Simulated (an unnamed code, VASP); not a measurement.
## FeCo in VASP and in the unnamed code

Contents of INCAR:

```
PREC = Accurate
ENCUT = 690
EDIFF = 1E-6
ISMEAR = 0
SIGMA = 0.05
LREAL = False
LASPH = True
NELM = 120
ALGO = Normal
ISIF = 2
LWAVE = False
LCHARG = False
GGA = PE
NBANDS = 24
GGA_COMPAT = False
```

The input KPOINTS:

```
regular mesh
0
Gamma
  16 16 16
```

File POSCAR:

```
FeCo
1.0
    2.7231936910      0.0000000000      0.0000000000
    0.0000000000      2.7231936910      0.0000000000
    0.0000000000      0.0000000000      2.7231936910
Fe Co
1 1
Direct
    0.5000000000      0.5000000000      0.5000000000
    0.0000000000      0.0000000000      0.0000000000
```

Input for the unnamed code:

```yaml
crystal:
  lattice:
    - [2.723193691, 0.0, 0.0]
    - [0.0, 2.723193691, 0.0]
    - [0.0, 0.0, 2.723193691]
  atoms:
    - { symbol: Fe, position: [0.5, 0.5, 0.5] }
    - { symbol: Co, position: [0.0, 0.0, 0.0] }
basis:
  ecutwfc: 420
  ecutrho_ratio: 4
kpoints:
  mp_grid: { grid: [16, 16, 16] }
hamiltonian:
  xc: pbe
scf:
  occupations: { method: gaussian, width: 0.05 }
output:
  forces: true
  stress: true
  eigenvalues: true
```

Alike in both runs: task single point; functional PBE; k mesh 16 × 16 × 16; occupations gaussian, width 0.05 eV; no spin polarisation.

```csv
,VASP,unnamed code
version,VASP 6.6.1,unnamed code
potentials or method,"VASP PAW PBE potentials, release 64 (Fe_sv, Co_sv)","scalar-relativistic, plane waves, PAW"
plane-wave cutoff (eV),690,420
valence electrons in the cell,33,33
```

|  | VASP | unnamed code | unnamed code less VASP |
| --- | --- | --- | --- |
| gap on the k mesh at the Fermi level (eV) | none | none | - |
| pressure (GPa) | 9.7 | 11.4 | +1.72 |

A gap of «none» marks a metal or a gap that the smearing closes. The functional is the same, so the differences come from potentials, cutoffs and numerics.

Time and hardware:

- unnamed code: 3.2 s of wall time on 1 thread of an Intel Xeon at 2.7 GHz, started by `dft run input.yaml --threads 1 --pin off --max-ram 2560MiB --backend cpu --events-out ev --progress --plain --runs-dir out`.

Each time is that of a single run on a shared host, so it is rough. A run may also have computed things that aren't shown. The unnamed code was a development build. These times show the scale of the cost.
